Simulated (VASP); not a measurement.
Crystal: MgB4C.

```
CELL_PARAMETERS angstrom
2.86244 -4.32684 0.00000
2.86244 4.32684 0.00000
0.00000 0.00000 3.62195
ATOMIC_POSITIONS crystal
Mg 0.00000 0.00000 0.50000
B 0.78935 0.21065 0.77308
B 0.21065 0.78935 0.77308
B 0.78935 0.21065 0.22692
B 0.21065 0.78935 0.22692
C 0.00000 0.00000 0.00000
```

The cell was generated, and may not be a known phase.

- Program: VASP 6.6.1
- Task: relaxation of cell and atoms
- Functional: PBE
- Potentials or basis: VASP PAW PBE potentials, release 64 (Mg_sv, B, C)
- Cutoff: 840 eV
- k mesh: 8 × 8 × 10
- Occupations: gaussian, width 0.1 eV
- Spin: no spin polarisation

At the start: pressure 0.1 GPa; volume 14.95 Å³/atom.

Q: Where does the relaxation end?

A: Over 58 steps the energy falls by 995.0 meV/atom and the volume is 10.03 Å³/atom (-32.9 %); space group Cmmm (No. 65, to 0.1 Å) before and after.

The path:
```csv
step,energy change (eV),largest force (eV/Å),pressure (GPa),volume (Å³)
1,0.0000,0.0488,0.13,89.72
3,-0.0009,0.0320,-0.35,89.81
5,-0.0072,0.0913,-0.68,88.74
7,-0.0371,0.5847,-1.75,83.73
9,-0.1090,1.2273,-0.13,72.90
11,2.6850,4.7565,86.10,47.93
13,-0.2265,1.8433,9.34,63.51
15,-0.3310,3.1570,47.70,51.99
17,-1.0525,2.8914,28.85,55.25
19,-1.5824,2.2417,23.10,56.22
21,-2.8303,0.4631,6.66,60.09
23,-3.1621,0.4091,-4.00,64.36
25,-3.1896,0.3893,-3.34,63.89
27,-3.3599,0.5883,-0.52,61.55
29,-3.4641,1.1546,5.55,58.22
31,-3.7972,1.6115,5.17,57.03
33,-4.1767,2.5235,42.29,49.47
35,-4.8598,0.9215,23.54,51.67
37,-4.8392,0.7342,25.61,51.36
39,-4.8985,1.7080,28.47,52.02
41,-5.0720,0.7615,24.35,52.33
43,-5.6733,0.3337,5.35,57.35
45,-5.7114,0.6111,0.02,59.22
47,-5.7812,0.5062,0.14,59.53
49,-5.9234,0.6966,0.03,60.84
51,-5.9619,0.1756,-1.13,60.83
53,-5.9683,0.0677,-0.27,60.39
55,-5.9696,0.0180,0.08,60.20
57,-5.9699,0.0328,-0.09,60.21
58,-5.9701,0.0088,0.04,60.18
```

Final structure:
```
Mg B C
1.0
     1.60222   -3.38445    0.00000
     1.60222    3.38445    0.00000
     0.00000    0.00000    5.54866
Mg B C
1 4 1
Direct
  0.00000 0.00000 0.50000
  0.80093 0.19907 0.83749
  0.19907 0.80093 0.83749
  0.80093 0.19907 0.16251
  0.19907 0.80093 0.16251
  0.00000 0.00000 0.00000
```

Caveat: the volume moved by over 15 % at a fixed basis, so the end points are rough.

Time and hardware: the PBE cell relaxation behind this (6 atoms in its input) took 1.8 h of wall time on one MPI rank of Intel Xeon 6975P-C (Granite Rapids). Launch command: `mpirun -np 1 vasp_std > vasp.out`. The host was shared with other jobs.
